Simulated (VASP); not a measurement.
# LuB2Os2 (P1) in VASP: single point with PBE

Aim: the single point of LuB2Os2 with PBE.

All numbers are computed with VASP 6.6.1; they aren't measurements. Logs are shortened: lines on timing, memory, paths and dates and some standing lists are left out, and cuts for length are marked.

## Step 1: The cell of the first run

The typed cell holds 5 atoms: a = 3.850 Å, b = 3.850 Å, c = 5.236 Å, α = 68.43°, β = 68.43°, γ = 90.00°.

## Step 2: Single point, PBE

Contents of INCAR:

```
PREC = Accurate
ENCUT = 520
EDIFF = 1E-6
ISMEAR = 1
SIGMA = 0.15
LREAL = F
LASPH = T
NELM = 80
ALGO = Normal
ISIF = 2
LWAVE = F
LCHARG = F
GGA = PE
NBANDS = 32
```

Contents of KPOINTS:

```
regular mesh
0
Gamma
  4 4 3
```

Contents of POSCAR:

```
LuB2Os2
1.0
    0.0000000000      3.8497040000      0.0000000000
    3.8497040000      0.0000000000      0.0000000000
    1.9248520000      1.9248520000     -4.4729900000
Os Lu B
2 1 2
Direct
    0.7552400628      0.2523936102      0.5087494048
    0.2437570276      0.7496107244      0.5104042263
    0.0119687596      0.0048879555     -0.0264623887
    0.3586243078      0.3527739879      0.2334977275
    0.6002203457      0.6035637196      0.7969476793
```

Potentials or basis: VASP PAW PBE potentials, release 64 (Os, Lu, B).

The run is started by

```bash
cat potpaw_PBE.64/Os/POTCAR potpaw_PBE.64/Lu/POTCAR potpaw_PBE.64/B/POTCAR > POTCAR
mpirun -np 1 vasp_std > vasp.out
```

OUTCAR:

```text
PREC = Accurate
   ENCUT = 520
   EDIFF = 1E-6
   ISMEAR = 1
   LREAL = F
   LASPH = T
   NELM = 80
   ISIF = 2
   GGA = PE

 ion  position               nearest neighbor table
   1  0.755  0.252  0.509-   4 2.18   5 2.30   5 2.33   4 2.40   2 2.69   2 2.70   2 2.75   2 2.76
                             3 2.81   3 2.86   3 3.04   3 3.11
   2  0.244  0.750  0.510-   4 2.18   5 2.31   5 2.31   4 2.41   1 2.69   1 2.70   1 2.75   1 2.76
                             3 2.79   3 2.86   3 3.08   3 3.08
   3  0.012  0.005  0.974-   2 2.79   1 2.81   5 2.81   5 2.81   4 2.85   5 2.86   5 2.86   1 2.86
                             2 2.86   4 2.96   4 2.97   1 3.04   2 3.08   2 3.08   1 3.11
   4  0.359  0.353  0.233-   5 1.96   2 2.18   1 2.18   1 2.40   2 2.41   3 2.85   3 2.96   3 2.97

   5  0.600  0.604  0.797-   4 1.96   1 2.30   2 2.31   2 2.31   1 2.33   3 2.81   3 2.81   3 2.86
                             3 2.86

  LATTYP: Found a body centered tetragonal cell.
 ALAT       =     3.8497040000
 C/A-ratio  =     2.3238098306

  Lattice vectors:

 A1 = (  -1.9248520000,   1.9248520000,   4.4729900000)
 A2 = (   1.9248520000,  -1.9248520000,   4.4729900000)
 A3 = (   1.9248520000,   1.9248520000,  -4.4729900000)

Analysis of symmetry for initial positions (statically):
=====================================================================
 Subroutine PRICEL returns:
 Original cell was already a primitive cell.

 Routine SETGRP: Setting up the symmetry group for a
 body centered tetragonal supercell.

 Subroutine GETGRP returns: Found  1 space group operations
 (whereof  1 operations were pure point group operations)
 out of a pool of 16 trial point group operations.

The static configuration has the point symmetry C_1 .

Analysis of symmetry for dynamics (positions and initial velocities):
=====================================================================
 Subroutine PRICEL returns:
 Original cell was already a primitive cell.

 Routine SETGRP: Setting up the symmetry group for a
 body centered tetragonal supercell.

 Subroutine GETGRP returns: Found  1 space group operations
 (whereof  1 operations were pure point group operations)
 out of a pool of 16 trial point group operations.

The dynamic configuration has the point symmetry C_1 .

 Subroutine INISYM returns: Found  1 space group operations
 (whereof  1 operations are pure point group operations),
 and found     1 'primitive' translations

----------------------------------------------------------------------------------------

                                     Primitive cell

  volume of cell :      66.2907

  direct lattice vectors                    reciprocal lattice vectors
     0.000000000  3.849704000  0.000000000     0.000000000  0.259760231  0.111782052
     3.849704000  0.000000000  0.000000000     0.259760231  0.000000000  0.111782052
     1.924852000  1.924852000 -4.472990000     0.000000000  0.000000000 -0.223564104

  length of vectors
     3.849704000  3.849704000  5.236196137     0.282790744  0.282790744  0.223564104

  position of ions in fractional coordinates (direct lattice)
     0.755240063  0.252393610  0.508749405
     0.243757028  0.749610724  0.510404226
     0.011968760  0.004887956  0.973537611
     0.358624308  0.352773988  0.233497728
     0.600220346  0.603563720  0.796947679

  ion indices of the primitive-cell ions
   primitive index   ion index
                 1           1
                 2           2
                 3           3
                 4           4
                 5           5

----------------------------------------------------------------------------------------

 KPOINTS: regular mesh

Automatic generation of k-mesh.
 Grid dimensions read from file:
 generate k-points for:    4    4    3

 Generating k-lattice:

  Cartesian coordinates                     Fractional coordinates (reciprocal lattice)
     0.000000000  0.064940058  0.027945513     0.250000000  0.000000000  0.000000000
     0.064940058  0.000000000  0.027945513     0.000000000  0.250000000  0.000000000
     0.000000000  0.000000000 -0.074521368     0.000000000  0.000000000  0.333333333

  Length of vectors
     0.070697686  0.070697686  0.074521368

  Shift w.r.t. Gamma in fractional coordinates (k-lattice)
     0.000000000  0.000000000  0.000000000

 -----------------------------------------------------------------------------
|                                                                             |
|           W    W    AA    RRRRR   N    N  II  N    N   GGGG   !!!           |
|           W    W   A  A   R    R  NN   N  II  NN   N  G    G  !!!           |
|           W    W  A    A  R    R  N N  N  II  N N  N  G       !!!           |
|           W WW W  AAAAAA  RRRRR   N  N N  II  N  N N  G  GGG   !            |
|           WW  WW  A    A  R   R   N   NN  II  N   NN  G    G                |
|           W    W  A    A  R    R  N    N  II  N    N   GGGG   !!!           |
|                                                                             |
|     Your reciprocal lattice and k-lattice belong to different lattice       |
|     classes:                                                                |
|                                                                             |
|        The reciprocal lattice is body-centered tetragonal,                  |
|        whereas your k-lattice is base-centered monoclinic.                  |
|                                                                             |
|     Results are often still useful ...                                      |
|                                                                             |
 -----------------------------------------------------------------------------

 WARNING: IBZKPT: internal override: KBLOWUP is changed to .FALSE.
      ... skipping the blow-up phase ...

 Subroutine IBZKPT returns following result:
 ===========================================

 Found     26 irreducible k-points:

 Following reciprocal coordinates:
            Coordinates               Weight
  0.000000  0.000000  0.000000      1.000000
  0.250000  0.000000 -0.000000      2.000000
  0.500000  0.000000 -0.000000      1.000000
  0.000000  0.250000 -0.000000      2.000000
  0.250000  0.250000 -0.000000      2.000000
  0.500000  0.250000  0.000000      2.000000
[... 16 lines left out ...]
  0.000000 -0.250000  0.333333      2.000000
  0.250000 -0.250000  0.333333      2.000000
 [... further k-points ...]
   k-points           NKPTS =     26   k-points in BZ     NKDIM =     26   number of bands    NBANDS=     32
   number of dos      NEDOS =    301   number of ions     NIONS =      5
   total plane-waves  NPLWV =  36000
   dimension x,y,z NGX =    30 NGY =   30 NGZ =   40
   dimension x,y,z NGXF=    60 NGYF=   60 NGZF=   80
   ions per type =               2   1   2
   NGX,Y,Z   is equivalent  to a cutoff of  12.96, 12.96, 12.70 a.u.
   NGXF,Y,Z  is equivalent  to a cutoff of  25.91, 25.91, 25.40 a.u.
 SYSTEM =  unknown system
   PREC   = accura    normal or accurate (medium, high low for compatibility)
   ISTART =      0    job   : 0-new  1-cont  2-samecut
   ICHARG =      2    charge: 1-file 2-atom 10-const
   ISPIN  =      1    spin polarized calculation?
   LNONCOLLINEAR =      F non collinear calculations
   LSORBIT =      F    spin-orbit coupling
   LASPH  =      T    aspherical Exc in radial PAW
   ENCUT  =  520.0 eV  38.22 Ry    6.18 a.u.   7.16  7.16  9.74*2*pi/ulx,y,z
   NELM   =     80;   NELMIN=  2; NELMDL= -5     # of ELM steps
   EDIFF  = 0.1E-05   stopping-criterion for ELM
   LREAL  =      F    real-space projection
   EDIFFG = 0.1E-04   stopping-criterion for IOM
   NSW    =      0    number of steps for IOM
   IBRION =     -1    ionic relax: 0-MD 1-quasi-New 2-CG
   NFREE  =      0    steps in history (QN), initial steepest desc. (CG)
   ISIF   =      2    stress and relaxation
   ISYM   =      2    0-nonsym 1-usesym 2-fastsym
   POTIM  = 0.5000    time-step for ionic-motion
   TEBEG  =    0.0;   TEEND  =   0.0 temperature during run
   PSTRESS=    0.0 pullay stress
   NELECT =      47.0000    total number of electrons
   NUPDOWN=      -1.0000    fix difference up-down
   EMIN   =  10.00;   EMAX   =-10.00  energy-range for DOS
   EFERMI =   0.00;   METHOD = LEGACY
   ISMEAR =     1;   SIGMA  =   0.15  broadening in eV -4-tet -1-fermi 0-gaus
   EFERMI_NEDOS =   21; number of points for ismear=-14 and -15
   IALGO  =     38    algorithm
   IMIX   =      4    mixing-type and parameters
     AMIX     =   0.40;   BMIX     =  1.00
     AMIX_MAG =   1.60;   BMIX_MAG =  1.00
  volume/ion in A,a.u.               =      13.26        89.47
  Fermi-wavevector in a.u.,A,eV,Ry     =   1.459788  2.758600 28.993774  2.130982
  Thomas-Fermi vector in A             =   2.576314
   LORBIT       =      0    0 simple, 1 ext, 2 COOP (PROOUT), +10 PAW based schemes
   GGA     = PE    functional components
   LHFCALC =     F    Hartree Fock is set to
   AEXX    =    0.0000 exact exchange contribution
   IVDW    =     0    specifies the selected vdW correction
   LEPSILON=     F    determine dielectric tensor
   LRPA    =     F    only Hartree local field effects (RPA)
 non-spin polarized calculation
 Methfessel and Paxton  Order N= 1 SIGMA  =   0.15
  energy-cutoff  :      520.00
  volume of cell :       66.29
 maximum number of plane-waves:      1802
 NGX is ok and might be reduce to    30
   NGX = 15   NGY = 15   NGZ = 19

 number of electron      47.0000002 magnetization

 Free energy of the ion-electron system (eV)
  ---------------------------------------------------
  ext. energy  EPLUGINS =         0.00000000
  ---------------------------------------------------
  free energy    TOTEN  =       -41.60416945 eV

  energy without entropy =      -41.59932703  energy(sigma->0) =      -41.60255531

 E-fermi :   6.1171     XC(G=0): -12.7526

 val. band max:        6.1062498871   @ k =   0.0000   0.0000   0.0000
 cond. band min:       6.1194327418   @ k =  -0.2500  -0.2500   0.3333
 fundamental gap:      0.0131828547
 Fermi energy:         6.1170684309

 k-point     1 :       0.0000    0.0000    0.0000
  band No.  band energies     occupation
      1     -49.3077      2.00000
      2     -20.0456      2.00000
      3     -20.0408      2.00000
      4     -20.0266      2.00000
      5      -4.8816      2.00000
      6      -1.5246      2.00000
[... 24 lines left out ...]
     31      10.7052      0.00000
     32      11.7323      0.00000

 k-point     2 :       0.2500    0.0000   -0.0000
  band No.  band energies     occupation
      1     -49.3063      2.00000
      2     -20.0955      2.00000
      3     -20.0350      2.00000
      4     -20.0292      2.00000
      5      -4.0283      2.00000
      6      -1.3513      2.00000
[... 24 lines left out ...]
     31      12.7639      0.00000
     32      12.9688      0.00000

 k-point     3 :       0.5000    0.0000   -0.0000
  band No.  band energies     occupation
      1     -49.3050      2.00000
      2     -20.1468      2.00000
      3     -20.0331      2.00000
      4     -20.0251      2.00000
      5      -2.6181      2.00000
      6      -1.6139      2.00000
[... 24 lines left out ...]
     31      12.2326      0.00000
     32      12.5491      0.00000

 k-point     4 :       0.0000    0.2500   -0.0000
  band No.  band energies     occupation
      1     -49.3063      2.00000
      2     -20.0939      2.00000
      3     -20.0398      2.00000
      4     -20.0263      2.00000
      5      -4.0303      2.00000
      6      -1.3482      2.00000
[... 654 lines left out ...]
     31      12.2369      0.00000
     32      12.8354      0.00000

 k-point    23 :       0.0000   -0.2500    0.3333
  band No.  band energies     occupation
      1     -49.3058      2.00000
      2     -20.0899      2.00000
      3     -20.0516      2.00000
      4     -20.0295      2.00000
      5      -2.8902      2.00000
      6      -2.5409      2.00000
[... 24 lines left out ...]
     31      11.7082      0.00000
     32      11.7782      0.00000

 k-point    24 :       0.2500   -0.2500    0.3333
  band No.  band energies     occupation
      1     -49.3048      2.00000
      2     -20.0887      2.00000
      3     -20.0832      2.00000
      4     -20.0348      2.00000
      5      -3.0080      2.00000
      6      -1.7140      2.00000
[... 24 lines left out ...]
     31      11.4749      0.00000
     32      13.1589      0.00000

 [... further k-points ...]

------------------------ aborting loop because EDIFF is reached ----------------------------------------

  FORCE on cell =-STRESS in cart. coord.  units (eV):
  Direction    XX          YY          ZZ          XY          YZ          ZX
  --------------------------------------------------------------------------------------
  -------------------------------------------------------------------------------------
  Total       -1.7817268     -1.9856906      1.0320726     -0.1529317      0.1997186      0.0329717
  in kB      -43.0624842    -47.9920785     24.9441225     -3.6961998      4.8269902      0.7968907
  external PRESSURE =     -22.0368134 kB  Pullay stress =       0.0000000 kB

 VOLUME and BASIS-vectors are now :
 -----------------------------------------------------------------------------
  energy-cutoff  :      520.00
  volume of cell :       66.29
      direct lattice vectors                 reciprocal lattice vectors
     0.000000000  3.849704000  0.000000000     0.000000000  0.259760231  0.111782052
     3.849704000  0.000000000  0.000000000     0.259760231  0.000000000  0.111782052
     1.924852000  1.924852000 -4.472990000     0.000000000  0.000000000 -0.223564104

 POSITION                                       TOTAL-FORCE (eV/Angst)
 -----------------------------------------------------------------------------------
      1.95091      3.88672     -2.27563         0.071015     -0.767782      0.554101
      3.86823      1.92084     -2.28303        -0.889593      0.078349      0.592425
      1.89273      1.91999     -4.35462         0.146458      0.033033     -1.803736
      1.80752      1.83005     -1.04443         0.825285      0.818321      0.027645
      3.85755      3.84468     -3.56474        -0.153165     -0.161921      0.629565
 -----------------------------------------------------------------------------------
    total drift:                                0.000221     -0.000056      0.000558

  FREE ENERGIE OF THE ION-ELECTRON SYSTEM (eV)
  ---------------------------------------------------
  free  energy   TOTEN  =       -41.6041694463 eV

  energy  without entropy=      -41.5993270321  energy(sigma->0) =      -41.60255531
```

Wall time 76 s (1 thread of Intel Xeon Platinum 8259CL at 2.50GHz (Skylake/Cascade Lake), shared host); peak memory 0.23 GiB.

What came out:

```
Free energy   : -41.6042 eV
Pressure      : -2.2 GPa
Largest force : 1.810 eV/Å
```

Forces in eV/Å, atoms in the order of the input:
```
Os   0.071 -0.768  0.554
Os  -0.890  0.078  0.592
Lu   0.146  0.033 -1.804
B    0.825  0.818  0.028
B   -0.153 -0.162  0.630
```

Levels at points of the mesh, in eV from the Fermi level:
```
           k point  band 20  band 21  band 22  band 23  band 24  band 25  band 26  band 27  band 28  band 29
(0.00, 0.00, 0.00)    -1.04    -0.74    -0.62    -0.01     0.01     0.59     1.48     3.46     3.60     3.81
(0.50, 0.00, 0.00)    -2.60    -1.93    -1.49    -1.41    -0.87     0.25     1.45     3.89     4.53     5.19
(0.00, 0.50, 0.00)    -2.61    -2.02    -1.54    -1.32    -0.86     0.24     1.60     3.94     4.47     5.27
(0.50, 0.50, 0.00)    -2.35    -1.95    -1.73    -0.43    -0.31     0.12     0.48     3.42     4.03     5.03
```

Caveat: the k points lie up to 0.47 Å⁻¹ apart; spin-orbit coupling is left out, which moves the levels of the heavy elements; forces of over 1 eV/Å act on the atoms, so gaps and moduli don't describe the material at rest.
